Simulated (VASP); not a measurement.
# Sn2TeO3 (P-62m) in VASP: notebook

Runs on Sn2TeO3. Level: PBE. Tasks: single point, relaxation of cell and atoms.

Everything below comes from runs of VASP 6.6.1. Logs are shortened: lines on timing, memory, paths and dates and some standing lists are left out, and cuts for length are marked.

### Step 1. The cell of the first run

The structure is hexagonal, space group P-62m (No. 189). Conventional cell: a = 5.055 Å, b = 5.055 Å, c = 9.001 Å, α = 90.00°, β = 90.00°, γ = 120.00°. Within 3.7 Å of Sn (site symmetry 3m) lie 1 Sn at 2.78 Å and 1 Te at 3.11 Å and 3 O at 3.60 Å. Within 2.4 Å of Te (site symmetry -62m) lie 3 O at 1.82 Å. O (site symmetry m2m) has 1 Te at 1.82 Å within 2.4 Å.

The cell was generated, and may not be a known phase.

### Step 2. Single point, PBE

Input file INCAR:

```
  PREC = Accurate
  ENCUT = 600
  EDIFF = 1E-6
  ISMEAR = 0
  SIGMA = 0.15
  LREAL = F
  LASPH = T
  NELM = 120
  ALGO = Normal
  ISIF = 2
  LWAVE = F
  LCHARG = F
  GGA = PE
  NBANDS = 35
  GGA_COMPAT = F
```

Input file KPOINTS:

```
Automatic mesh
0
Gamma
  3 3 2
```

Input file POSCAR:

```
Sn2TeO3
1.0
    5.0546339923     -0.0000000035      0.0000000000
   -2.5273169932      4.3774414459      0.0000000000
    0.0000000000      0.0000000000      9.0008117250
Sn Te O
2 1 3
Direct
    0.0000000000      0.0000000000      0.6544817840
    0.0000000000      0.0000000000      0.3455182160
    0.0000000000      0.0000000000      0.0000000000
    0.3596569154      0.0000000000      0.0000000000
    0.0000000000      0.3596569154      0.0000000000
    0.6403430846      0.6403430846      0.0000000000
```

Potentials or basis: VASP PAW PBE potentials, release 64 (Sn_d, Te, O).

Run with:

```
cat potpaw_PBE.64/Sn_d/POTCAR potpaw_PBE.64/Te/POTCAR potpaw_PBE.64/O/POTCAR > POTCAR
mpirun -np 1 vasp_std > vasp.out
```

OUTCAR:

```text
PREC = Accurate
   ENCUT = 600
   EDIFF = 1E-6
   ISMEAR = 0
   LREAL = F
   LASPH = T
   NELM = 120
   ISIF = 2
   GGA = PE

 ion  position               nearest neighbor table
   1  0.000  0.000  0.654-   2 2.78   3 3.11
   2  0.000  0.000  0.346-   1 2.78   3 3.11
   3  0.000  0.000  0.000-   6 1.82   4 1.82   5 1.82   2 3.11   1 3.11
   4  0.360  0.000  0.000-   3 1.82
   5  0.000  0.360  0.000-   3 1.82
   6  0.640  0.640  0.000-   3 1.82

  LATTYP: Found a hexagonal cell.
 ALAT       =     5.0546339923
 C/A-ratio  =     1.7807049410

  Lattice vectors:

 A1 = (   5.0546339923,  -0.0000000035,   0.0000000000)
 A2 = (  -2.5273169932,   4.3774414459,   0.0000000000)
 A3 = (   0.0000000000,   0.0000000000,   9.0008117250)

Analysis of symmetry for initial positions (statically):
=====================================================================
 Subroutine PRICEL returns:
 Original cell was already a primitive cell.

 Routine SETGRP: Setting up the symmetry group for a
 hexagonal supercell.

 Subroutine GETGRP returns: Found 12 space group operations
 (whereof 12 operations were pure point group operations)
 out of a pool of 24 trial point group operations.

The static configuration has the point symmetry D_3h.

Analysis of symmetry for dynamics (positions and initial velocities):
=====================================================================
 Subroutine PRICEL returns:
 Original cell was already a primitive cell.

 Routine SETGRP: Setting up the symmetry group for a
 hexagonal supercell.

 Subroutine GETGRP returns: Found 12 space group operations
 (whereof 12 operations were pure point group operations)
 out of a pool of 24 trial point group operations.

The dynamic configuration has the point symmetry D_3h.

 Subroutine INISYM returns: Found 12 space group operations
 (whereof 12 operations are pure point group operations),
 and found     1 'primitive' translations

----------------------------------------------------------------------------------------

                                     Primitive cell

  volume of cell :     199.1552

  direct lattice vectors                    reciprocal lattice vectors
     5.054633992 -0.000000003  0.000000000     0.197838261  0.114221973  0.000000000
    -2.527316993  4.377441446  0.000000000     0.000000000  0.228443947  0.000000000
     0.000000000  0.000000000  9.000811725     0.000000000  0.000000000  0.111101091

  length of vectors
     5.054633992  5.054633992  9.000811725     0.228443947  0.228443947  0.111101091

  position of ions in fractional coordinates (direct lattice)
     0.000000000  0.000000000  0.654481784
     0.000000000  0.000000000  0.345518216
     0.000000000  0.000000000  0.000000000
     0.359656915  0.000000000  0.000000000
     0.000000000  0.359656915  0.000000000
     0.640343085  0.640343085  0.000000000

  ion indices of the primitive-cell ions
   primitive index   ion index
                 1           1
                 2           2
                 3           3
                 4           4
                 5           5
                 6           6

----------------------------------------------------------------------------------------

 KPOINTS: Automatic mesh

Automatic generation of k-mesh.
 Grid dimensions read from file:
 generate k-points for:    3    3    2

 Generating k-lattice:

  Cartesian coordinates                     Fractional coordinates (reciprocal lattice)
     0.065946087  0.038073991  0.000000000     0.333333333  0.000000000  0.000000000
     0.000000000  0.076147982  0.000000000     0.000000000  0.333333333  0.000000000
     0.000000000  0.000000000  0.055550545     0.000000000  0.000000000  0.500000000

  Length of vectors
     0.076147982  0.076147982  0.055550545

  Shift w.r.t. Gamma in fractional coordinates (k-lattice)
     0.000000000  0.000000000  0.000000000

 Subroutine IBZKPT returns following result:
 ===========================================

 Found      6 irreducible k-points:

 Following reciprocal coordinates:
            Coordinates               Weight
  0.000000  0.000000  0.000000      1.000000
  0.333333 -0.000000  0.000000      6.000000
  0.333333  0.333333  0.000000      2.000000
  0.000000  0.000000  0.500000      1.000000
  0.333333 -0.000000  0.500000      6.000000
  0.333333  0.333333  0.500000      2.000000
   k-points           NKPTS =      6   k-points in BZ     NKDIM =      6   number of bands    NBANDS=     35
   number of dos      NEDOS =    301   number of ions     NIONS =      6
   total plane-waves  NPLWV = 115200
   dimension x,y,z NGX =    40 NGY =   40 NGZ =   72
   dimension x,y,z NGXF=    80 NGYF=   80 NGZF=  144
   ions per type =               2   1   3
   NGX,Y,Z   is equivalent  to a cutoff of  13.16, 13.16, 13.30 a.u.
   NGXF,Y,Z  is equivalent  to a cutoff of  26.31, 26.31, 26.60 a.u.
 SYSTEM =  unknown system
   PREC   = accura    normal or accurate (medium, high low for compatibility)
   ISTART =      0    job   : 0-new  1-cont  2-samecut
   ICHARG =      2    charge: 1-file 2-atom 10-const
   ISPIN  =      1    spin polarized calculation?
   LNONCOLLINEAR =      F non collinear calculations
   LSORBIT =      F    spin-orbit coupling
   LASPH  =      T    aspherical Exc in radial PAW
   ENCUT  =  600.0 eV  44.10 Ry    6.64 a.u.  10.10 10.10 17.98*2*pi/ulx,y,z
   NELM   =    120;   NELMIN=  2; NELMDL= -5     # of ELM steps
   EDIFF  = 0.1E-05   stopping-criterion for ELM
   LREAL  =      F    real-space projection
   EDIFFG = 0.1E-04   stopping-criterion for IOM
   NSW    =      0    number of steps for IOM
   IBRION =     -1    ionic relax: 0-MD 1-quasi-New 2-CG
   NFREE  =      0    steps in history (QN), initial steepest desc. (CG)
   ISIF   =      2    stress and relaxation
   ISYM   =      2    0-nonsym 1-usesym 2-fastsym
   POTIM  = 0.5000    time-step for ionic-motion
   TEBEG  =    0.0;   TEEND  =   0.0 temperature during run
   PSTRESS=    0.0 pullay stress
   NELECT =      52.0000    total number of electrons
   NUPDOWN=      -1.0000    fix difference up-down
   EMIN   =  10.00;   EMAX   =-10.00  energy-range for DOS
   EFERMI =   0.00;   METHOD = LEGACY
   ISMEAR =     0;   SIGMA  =   0.15  broadening in eV -4-tet -1-fermi 0-gaus
   EFERMI_NEDOS =   21; number of points for ismear=-14 and -15
   IALGO  =     38    algorithm
   IMIX   =      4    mixing-type and parameters
     AMIX     =   0.40;   BMIX     =  1.00
     AMIX_MAG =   1.60;   BMIX_MAG =  1.00
  volume/ion in A,a.u.               =      33.19       223.99
  Fermi-wavevector in a.u.,A,eV,Ry     =   1.046354  1.977323 14.896434  1.094857
  Thomas-Fermi vector in A             =   2.181189
   LORBIT       =      0    0 simple, 1 ext, 2 COOP (PROOUT), +10 PAW based schemes
   GGA     = PE    functional components
   LHFCALC =     F    Hartree Fock is set to
   AEXX    =    0.0000 exact exchange contribution
   IVDW    =     0    specifies the selected vdW correction
   LEPSILON=     F    determine dielectric tensor
   LRPA    =     F    only Hartree local field effects (RPA)
 non-spin polarized calculation
 Gauss-broadening in eV      SIGMA  =   0.15
  energy-cutoff  :      600.00
  volume of cell :      199.16
 maximum number of plane-waves:      6672
   NGX = 21   NGY = 21   NGZ = 35

 number of electron      51.9999998 magnetization

 Free energy of the ion-electron system (eV)
  ---------------------------------------------------
  ext. energy  EPLUGINS =         0.00000000
  ---------------------------------------------------
  free energy    TOTEN  =       -23.52295042 eV

  energy without entropy =      -23.49295903  energy(sigma->0) =      -23.50795473

 E-fermi :   0.8383     XC(G=0):  -7.2323

 val. band max:        0.8083661532   @ k =   0.3333   0.3333   0.5000
 cond. band min:       1.3727448434   @ k =   0.3333  -0.0000   0.0000
 fundamental gap:      0.5643786901
 Fermi energy:         0.8382960052

 k-point     1 :       0.0000    0.0000    0.0000
  band No.  band energies     occupation
      1     -20.7846      2.00000
      2     -20.7203      2.00000
      3     -20.7203      2.00000
      4     -20.7046      2.00000
      5     -20.7046      2.00000
      6     -20.6616      2.00000
[... 27 lines left out ...]
     34       7.7588      0.00000
     35       7.7590      0.00000

 k-point     2 :       0.3333   -0.0000    0.0000
  band No.  band energies     occupation
      1     -20.7841      2.00000
      2     -20.7203      2.00000
      3     -20.7193      2.00000
      4     -20.7046      2.00000
      5     -20.7038      2.00000
      6     -20.6621      2.00000
[... 27 lines left out ...]
     34       7.4640      0.00000
     35       7.8755      0.00000

 k-point     3 :       0.3333    0.3333    0.0000
  band No.  band energies     occupation
      1     -20.7839      2.00000
      2     -20.7195      2.00000
      3     -20.7195      2.00000
      4     -20.7040      2.00000
      5     -20.7040      2.00000
      6     -20.6620      2.00000
[... 27 lines left out ...]
     34       7.8147      0.00000
     35       7.8147      0.00000

 k-point     4 :       0.0000    0.0000    0.5000
  band No.  band energies     occupation
      1     -20.7825      2.00000
      2     -20.7203      2.00000
      3     -20.7203      2.00000
      4     -20.7046      2.00000
      5     -20.7046      2.00000
      6     -20.6615      2.00000
[... 27 lines left out ...]
     34       7.1628      0.00000
     35       7.7594      0.00000

 k-point     5 :       0.3333   -0.0000    0.5000
  band No.  band energies     occupation
      1     -20.7822      2.00000
      2     -20.7203      2.00000
      3     -20.7193      2.00000
      4     -20.7046      2.00000
      5     -20.7038      2.00000
      6     -20.6619      2.00000
[... 27 lines left out ...]
     34       7.4635      0.00000
     35       7.5262      0.00000

 k-point     6 :       0.3333    0.3333    0.5000
  band No.  band energies     occupation
      1     -20.7820      2.00000
      2     -20.7195      2.00000
      3     -20.7195      2.00000
      4     -20.7040      2.00000
      5     -20.7040      2.00000
      6     -20.6619      2.00000
[... 27 lines left out ...]
     34       7.3061      0.00000
     35       7.4572      0.00000

------------------------ aborting loop because EDIFF is reached ----------------------------------------

  FORCE on cell =-STRESS in cart. coord.  units (eV):
  Direction    XX          YY          ZZ          XY          YZ          ZX
  --------------------------------------------------------------------------------------
  -------------------------------------------------------------------------------------
  Total        1.2470709      1.2470709      0.1941936     -0.0000000      0.0000000      0.0000000
  in kB       10.0325191     10.0325191      1.5622613     -0.0000000      0.0000000      0.0000000
  external PRESSURE =       7.2090999 kB  Pullay stress =       0.0000000 kB

 VOLUME and BASIS-vectors are now :
 -----------------------------------------------------------------------------
  energy-cutoff  :      600.00
  volume of cell :      199.16
      direct lattice vectors                 reciprocal lattice vectors
     5.054633992 -0.000000003  0.000000000     0.197838261  0.114221973  0.000000000
    -2.527316993  4.377441446  0.000000000     0.000000000  0.228443947  0.000000000
     0.000000000  0.000000000  9.000811725     0.000000000  0.000000000  0.111101091

 POSITION                                       TOTAL-FORCE (eV/Angst)
 -----------------------------------------------------------------------------------
      0.00000      0.00000      5.89087         0.000000     -0.000000      0.023261
      0.00000      0.00000      3.10994         0.000000     -0.000000     -0.023261
      0.00000      0.00000      0.00000         0.000000     -0.000000     -0.000000
      1.81793     -0.00000      0.00000         0.260520     -0.000000     -0.000000
     -0.90897      1.57438      0.00000        -0.130260      0.225617      0.000000
      1.61835      2.80306      0.00000        -0.130260     -0.225617     -0.000000
 -----------------------------------------------------------------------------------
    total drift:                               -0.000002     -0.000004      0.000000

  FREE ENERGIE OF THE ION-ELECTRON SYSTEM (eV)
  ---------------------------------------------------
  free  energy   TOTEN  =       -23.5229504241 eV

  energy  without entropy=      -23.4929590299  energy(sigma->0) =      -23.50795473
```

Wall time 59 s (1 thread of Intel Xeon 8481C, shared host); peak memory 0.35 GiB.

What came out:

```
Free energy            : -23.5230 eV
Pressure               : 0.7 GPa
Largest force          : 0.261 eV/Å
Band gap on the k mesh : zero (bands 26 and 27 overlap by 1.23 eV)
```

Forces in eV/Å, atoms in the order of the input:
```
Sn   0.000  0.000  0.023
Sn   0.000  0.000 -0.023
Te   0.000  0.000  0.000
O    0.261  0.000  0.000
O   -0.130  0.226  0.000
O   -0.130 -0.226  0.000
```

Levels at points of the mesh, in eV from the Fermi level:
```
           k point  band 24  band 25  band 26  band 27  band 28  band 29
(0.00, 0.00, 0.00)    -0.31    -0.31     0.86     0.86     1.42     2.07
(0.00, 0.00, 0.50)    -0.31    -0.21     0.74     0.91     0.91     2.67
```

Caveat: the k points lie up to 0.48 Å⁻¹ apart, too coarse for converged energies and pressures of a metal; spin-orbit coupling is left out, which moves the levels of the heavy elements.

### Step 3. Relaxation of cell and atoms, PBE

This run uses another cell than the first one, of 18.92 Å³/atom.

Input file INCAR:

```
SYSTEM = Sn2TeO3
PREC = Accurate
ENCUT = 600
EDIFF = 1E-7
ISMEAR = 0
SIGMA = 0.15
LREAL = .FALSE.
LASPH = .TRUE.
NELM = 120
ALGO = Normal
ISIF = 3
LWAVE = .FALSE.
LCHARG = .FALSE.
GGA = PE
IBRION = 2
NSW = 36
EDIFFG = -0.08
GGA_COMPAT = .FALSE.
NELMIN = 4
```

Input file KPOINTS:

```
Automatic mesh
0
G
  3 3 2
  0 0 0
```

Input file POSCAR:

```
Sn2TeO3
1.0
    4.2117261300      0.0000000000      0.0000000000
   -2.1058630600      3.6474618200      0.0000000000
    0.0000000000      0.0000000000      7.3905953900
Sn Te O
2 1 3
Direct
    0.0000000000      0.0000000000      0.7001731500
    0.0000000000      0.0000000000      0.2998268500
    0.0000000000      0.0000000000      0.0000000000
    0.4019428500      0.0000000000      0.0000000000
    0.0000000000      0.4019428500      0.0000000000
    0.5980571500      0.5980571500      0.0000000000
```

Potentials or basis: VASP PAW PBE potentials, release 64 (Sn_d, Te, O).

Run with:

```
cat potpaw_PBE.64/Sn_d/POTCAR potpaw_PBE.64/Te/POTCAR potpaw_PBE.64/O/POTCAR > POTCAR
mpirun -np 1 vasp_std > vasp.out
```

Wall time 12 min (1 thread of Intel Xeon 8481C, shared host); peak memory 0.29 GiB.

The run converged. Its results:

```
Free energy                           : -23.3444 eV
Relaxed volume                        : 31.60 Å³/atom
Relaxed cell                          : a = 4.961 Å, b = 4.961 Å, c = 8.895 Å, α = 90.00°, β = 90.00°, γ = 120.00°
Space group after relaxing (to 0.1 Å) : P-62m (No. 189)
Energy gained by relaxing             : 1723.1 meV/atom
Ionic steps                           : 18
Pressure after relaxing               : 0.1 GPa
Largest force after relaxing          : 0.060 eV/Å
Band gap on the k mesh                : zero (bands 26 and 27 overlap by 1.22 eV)
```

Forces on the atoms (eV/Å):
```
Sn   0.000  0.000 -0.060
Sn   0.000  0.000  0.060
Te   0.000  0.000  0.000
O   -0.016  0.000  0.000
O    0.008 -0.014  0.000
O    0.008  0.014  0.000
```

Stress tensor (GPa, compression positive):
```
 0.25  0.00  0.00
 0.00  0.25  0.00
 0.00  0.00 -0.16
```

Step by step:
| step | energy change (eV) | largest force (eV/Å) | pressure (GPa) | volume (Å³) |
| --- | --- | --- | --- | --- |
| 1 | 0.0000 | 15.1420 | 57.68 | 113.54 |
| 2 | -0.3296 | 10.1269 | -7.64 | 264.39 |
| 3 | -8.6447 | 3.1407 | -1.38 | 163.75 |
| 4 | -8.8025 | 2.7971 | -0.43 | 159.64 |
| 5 | -9.0134 | 1.6226 | 3.81 | 146.84 |
| 6 | -9.0120 | 1.8586 | 2.98 | 149.02 |
| 7 | -9.5688 | 1.3730 | -0.11 | 159.92 |
| 8 | -9.5747 | 1.3741 | -0.33 | 161.12 |
| 9 | -9.8319 | 0.7750 | 1.32 | 162.89 |
| 10 | -9.8948 | 0.7048 | 2.91 | 163.97 |
| 11 | -10.0293 | 0.5511 | 2.52 | 167.91 |
| 12 | -10.2349 | 0.9315 | 2.39 | 179.92 |
| 13 | -10.2428 | 1.1405 | 2.55 | 183.41 |
| 14 | -10.3120 | 0.5620 | -0.89 | 191.02 |
| 15 | -10.3234 | 0.3232 | -0.01 | 188.85 |
| 16 | -10.3286 | 0.2149 | -0.05 | 189.12 |
| 17 | -10.3357 | 0.0984 | -0.13 | 189.93 |
| 18 | -10.3386 | 0.0604 | 0.11 | 189.59 |

Final structure:
```cif
data_structure
_symmetry_space_group_name_H-M 'P 1'
_symmetry_Int_Tables_number 1
_cell_length_a 4.9611
_cell_length_b 4.9611
_cell_length_c 8.8946
_cell_angle_alpha 90.000
_cell_angle_beta 90.000
_cell_angle_gamma 120.000
_cell_volume 189.59
loop_
_atom_site_label
_atom_site_type_symbol
_atom_site_fract_x
_atom_site_fract_y
_atom_site_fract_z
_atom_site_occupancy
Sn1 Sn 0.00000 0.00000 0.65606 1
Sn2 Sn 0.00000 0.00000 0.34394 1
Te1 Te 0.00000 0.00000 0.00000 1
O1 O 0.36823 0.00000 0.00000 1
O2 O 0.00000 0.36823 0.00000 1
O3 O 0.63177 0.63177 0.00000 1
```

Levels at points of the mesh, in eV from the Fermi level:
```csv
k point,band 24,band 25,band 26,band 27,band 28,band 29
"(0.00, 0.00, 0.00)",-0.15,-0.15,0.94,0.94,1.32,2.04
"(0.00, 0.00, 0.50)",-0.15,-0.15,0.66,0.99,0.99,2.75
```

Caveat: the k points lie up to 0.49 Å⁻¹ apart in the final cell, too coarse for converged energies and pressures of a metal; the volume moved by over 15 % at a fixed basis, so the end points are rough; spin-orbit coupling is left out, which moves the levels of the heavy elements; the relaxation stopped at a loose force limit of 0.08 eV/Å, so its end isn't a converged minimum.

The gap in the log of VASP goes by the Fermi energy; the results here count the filled bands.